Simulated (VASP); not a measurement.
Set up this calculation in VASP 6.6.1, as the native input.

| Property | Result |
| --- | --- |
| Task | single point |
| Functional | PBE |
| Potentials or basis | VASP PAW PBE potentials, release 64 (Ag) |
| Cutoff | 400 eV |
| k mesh | 9 × 9 × 2 |
| Occupations | gaussian, width 0.1 eV |
| Spin | no spin polarisation |
| Dipole correction | no |
| Further INCAR settings | ALGO = Normal; EDIFF = 1e-06; NBANDS = 18 |

The structure of Ag lies in POSCAR:

```
Ag
1.0
    2.9991629743      0.0000000000      0.0000000000
   -1.4995814871      2.5973513258      0.0000000000
    0.0000000000      0.0000000000     12.3151270000
Ag
2
Direct
    0.6666666700      0.3333333300      0.7500000000
    0.3333333300      0.6666666700      0.2500000000
```

The input as run:

INCAR

```
SYSTEM = Ag
PREC = Accurate ; ENCUT = 400
EDIFF = 1E-6 ; ISMEAR = 0
SIGMA = 0.1 ; LREAL = .FALSE.
LASPH = .TRUE. ; NELM = 120
ALGO = Normal ; ISIF = 2
LWAVE = .FALSE. ; LCHARG = .TRUE.
GGA = PE ; LELF = .TRUE.
LVHAR = .TRUE. ; NBANDS = 18
GGA_COMPAT = .FALSE.
```

KPOINTS

```
Automatic mesh
0
G
  9 9 2
  0 0 0
```

Potentials or basis: VASP PAW PBE potentials, release 64 (Ag).

Launch:

```console
$ cat potpaw_PBE.64/Ag/POTCAR > POTCAR
$ mpirun -np 1 vasp_std > vasp.out
```

It gave:

```yaml
Pressure: -3.6 GPa
Band_gap_on_the_k_mesh: zero (bands 11 and 12 overlap by 7.91 eV)
```

Wall time 30 s on 1 thread of Intel Xeon 8259CL (shared host), peak memory 0.18 GiB.
